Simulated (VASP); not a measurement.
# I (P4/mmm) in VASP: single point with PBE

Aim: the single point of I with PBE.

Program: VASP 6.6.1. These are calculated values, not measurements. Logs are shortened: lines on timing, memory, paths and dates and some standing lists are left out, and cuts for length are marked.

## Step 1: The cell of the first run

It takes space group P4/mmm (No. 123, tetragonal). Conventional cell: a = 3.360 Å, b = 3.360 Å, c = 3.464 Å, α = 90.00°, β = 90.00°, γ = 90.00°. Within 4.4 Å of I (site symmetry 4/mmm) lie 6 I at 3.36 to 3.46 Å.

## Step 2: Single point, PBE (x and y stretched by -3 %, z held)

INCAR

```
PREC = Accurate ; ENCUT = 500
EDIFF = 1E-6 ; ISMEAR = -1
SIGMA = 0.05 ; LREAL = False
LASPH = True ; NELM = 120
ALGO = Normal ; ISIF = 2
LWAVE = False ; LCHARG = False
GGA = PE ; NBANDS = 10
GGA_COMPAT = False
```

KPOINTS

```
regular mesh
0
Gamma
  13 13 13
```

POSCAR

```
I
1.0
    3.3604564100      0.0000000000      0.0000000000
    0.0000000000      3.3604564100      0.0000000000
    0.0000000000      0.0000000000      3.4643880515
I
1
Direct
    0.0000000000      0.0000000000      0.0000000000
```

Potentials or basis: VASP PAW PBE potentials, release 64 (I).

The run is started by

```console
> cat potpaw_PBE.64/I/POTCAR > POTCAR
> mpirun -np 1 vasp_std > vasp.out
```

OUTCAR:

```text
PREC = Accurate
   ENCUT = 500
   EDIFF = 1E-6
   ISMEAR = -1
   LREAL = False
   LASPH = True
   NELM = 120
   ISIF = 2
   GGA = PE

 ion  position               nearest neighbor table
   1  0.000  0.000  0.000-

  LATTYP: Found a simple tetragonal cell.
 ALAT       =     3.3604564100
 C/A-ratio  =     1.0309278350

  Lattice vectors:

 A1 = (   3.3604564100,   0.0000000000,   0.0000000000)
 A2 = (   0.0000000000,   3.3604564100,   0.0000000000)
 A3 = (   0.0000000000,   0.0000000000,   3.4643880515)

Analysis of symmetry for initial positions (statically):
=====================================================================
 Subroutine PRICEL returns:
 Original cell was already a primitive cell.

 Routine SETGRP: Setting up the symmetry group for a
 simple tetragonal supercell.

 Subroutine GETGRP returns: Found 16 space group operations
 (whereof 16 operations were pure point group operations)
 out of a pool of 16 trial point group operations.

The static configuration has the point symmetry D_4h.

Analysis of symmetry for dynamics (positions and initial velocities):
=====================================================================
 Subroutine PRICEL returns:
 Original cell was already a primitive cell.

 Routine SETGRP: Setting up the symmetry group for a
 simple tetragonal supercell.

 Subroutine GETGRP returns: Found 16 space group operations
 (whereof 16 operations were pure point group operations)
 out of a pool of 16 trial point group operations.

The dynamic configuration has the point symmetry D_4h.

 Subroutine INISYM returns: Found 16 space group operations
 (whereof 16 operations are pure point group operations),
 and found     1 'primitive' translations

----------------------------------------------------------------------------------------

                                     Primitive cell

  volume of cell :      39.1222

  direct lattice vectors                    reciprocal lattice vectors
     3.360456410  0.000000000  0.000000000     0.297578626  0.000000000  0.000000000
     0.000000000  3.360456410  0.000000000     0.000000000  0.297578626  0.000000000
     0.000000000  0.000000000  3.464388051     0.000000000  0.000000000  0.288651267

  length of vectors
     3.360456410  3.360456410  3.464388051     0.297578626  0.297578626  0.288651267
[... 80 lines left out ...]
   LREAL  =      F    real-space projection
   EDIFFG = 0.1E-04   stopping-criterion for IOM
   NSW    =      0    number of steps for IOM
   IBRION =     -1    ionic relax: 0-MD 1-quasi-New 2-CG
   NFREE  =      0    steps in history (QN), initial steepest desc. (CG)
   ISIF   =      2    stress and relaxation
   ISYM   =      2    0-nonsym 1-usesym 2-fastsym
   POTIM  = 0.5000    time-step for ionic-motion
   TEBEG  =    0.0;   TEEND  =   0.0 temperature during run
   PSTRESS=    0.0 pullay stress
   NELECT =       7.0000    total number of electrons
   NUPDOWN=      -1.0000    fix difference up-down
   EMIN   =  10.00;   EMAX   =-10.00  energy-range for DOS
   EFERMI =   0.00;   METHOD = LEGACY
   ISMEAR =    -1;   SIGMA  =   0.05  broadening in eV -4-tet -1-fermi 0-gaus
   EFERMI_NEDOS =   21; number of points for ismear=-14 and -15
   IALGO  =     38    algorithm
   IMIX   =      4    mixing-type and parameters
     AMIX     =   0.40;   BMIX     =  1.00
     AMIX_MAG =   1.60;   BMIX_MAG =  1.00
  volume/ion in A,a.u.               =      39.12       264.01
  Fermi-wavevector in a.u.,A,eV,Ry     =   0.922500  1.743273 11.578649  0.851007
  Thomas-Fermi vector in A             =   2.048034
   LORBIT       =      0    0 simple, 1 ext, 2 COOP (PROOUT), +10 PAW based schemes
   GGA     = PE    functional components
   LHFCALC =     F    Hartree Fock is set to
   AEXX    =    0.0000 exact exchange contribution
   IVDW    =     0    specifies the selected vdW correction
   LEPSILON=     F    determine dielectric tensor
   LRPA    =     F    only Hartree local field effects (RPA)
 non-spin polarized calculation
  energy-cutoff  :      500.00
  volume of cell :       39.12
 maximum number of plane-waves:      1019
 NGX is ok and might be reduce to    28
   NGX = 13   NGY = 13   NGZ = 13

 number of electron       7.0000000 magnetization

 Free energy of the ion-electron system (eV)
  ---------------------------------------------------
  ext. energy  EPLUGINS =         0.00000000
  ---------------------------------------------------
  free energy    TOTEN  =        -1.20092673 eV

  energy without entropy =       -1.19129733  energy(sigma->0) =       -1.19611203

 E-fermi :   3.9344     XC(G=0):  -8.4227

 val. band max:        3.9339301311   @ k =   0.3077   0.2308   0.0769
 cond. band min:       3.9400507805   @ k =   0.4615   0.1538   0.4615
 fundamental gap:      0.0061206494
 Fermi energy:         3.9343852010

 k-point     1 :       0.0000    0.0000    0.0000
  band No.  band energies     occupation
      1      -9.9043      2.00000
      2       3.4746      1.99980
      3       3.9148      1.19359
      4       3.9148      1.19359
      5       9.3954      0.00000
      6      10.3489      0.00000
      7      10.4242      0.00000
      8      19.8290      0.00000
      9      19.8290      0.00000
     10      20.3000      0.00000
[... 287 lines left out ...]
 k-point    24 :       0.3846    0.3077    0.0000
  band No.  band energies     occupation
      1      -8.4340      2.00000
      2      -0.0130      2.00000
      3       0.9911      2.00000
      4       4.6493      0.00000
      5       9.1974      0.00000
      6      12.2227      0.00000
      7      15.1624      0.00000
      8      16.0613      0.00000
      9      16.2657      0.00000
     10      16.8831      0.00000

 [... further k-points ...]

------------------------ aborting loop because EDIFF is reached ----------------------------------------

  FORCE on cell =-STRESS in cart. coord.  units (eV):
  Direction    XX          YY          ZZ          XY          YZ          ZX
  --------------------------------------------------------------------------------------
  -------------------------------------------------------------------------------------
  Total        0.1387394      0.1387394      0.8892368      0.0000000      0.0000000      0.0000000
  in kB        5.6818166      5.6818166     36.4170636      0.0000000      0.0000000      0.0000000
  external PRESSURE =      15.9268990 kB  Pullay stress =       0.0000000 kB

 VOLUME and BASIS-vectors are now :
 -----------------------------------------------------------------------------
  energy-cutoff  :      500.00
  volume of cell :       39.12
      direct lattice vectors                 reciprocal lattice vectors
     3.360456410  0.000000000  0.000000000     0.297578626  0.000000000  0.000000000
     0.000000000  3.360456410  0.000000000     0.000000000  0.297578626  0.000000000
     0.000000000  0.000000000  3.464388051     0.000000000  0.000000000  0.288651267

 POSITION                                       TOTAL-FORCE (eV/Angst)
 -----------------------------------------------------------------------------------
      0.00000      0.00000      0.00000         0.000000      0.000000      0.000000
 -----------------------------------------------------------------------------------
    total drift:                                0.000000     -0.000000      0.000000

  FREE ENERGIE OF THE ION-ELECTRON SYSTEM (eV)
  ---------------------------------------------------
  free  energy   TOTEN  =        -1.2009267272 eV

  energy  without entropy=       -1.1912973321  energy(sigma->0) =       -1.19611203
```

stdout:

```text
POSCAR found type information on POSCAR I
 POSCAR found :  1 types and       1 ions
 scaLAPACK will be used
 LDA part: xc-table for (Slater+PW92), standard interpolation
 POSCAR, INCAR and KPOINTS ok, starting setup
 FFT: planning ... GRIDC
 FFT: planning ... GRID_SOFT
 FFT: planning ... GRID
 WAVECAR not read
 entering main loop
```

Wall time 60 s (1 thread of Intel Xeon 8481C, shared host); peak memory 0.2 GiB.

What came out:

| Quantity | Value |
| --- | --- |
| Free energy | -1.2009 eV |
| Pressure | 1.6 GPa |
| Band gap on the k mesh | zero (an odd number of electrons rules out a gap without spin polarisation) |

Caveat: the cell differs from its parent crystal (x and y stretched by -3 %, z held); spin-orbit coupling is left out, which moves the levels of the heavy elements; an odd number of electrons without spin polarisation forces a metal; a magnetic or distorted state may lie lower.
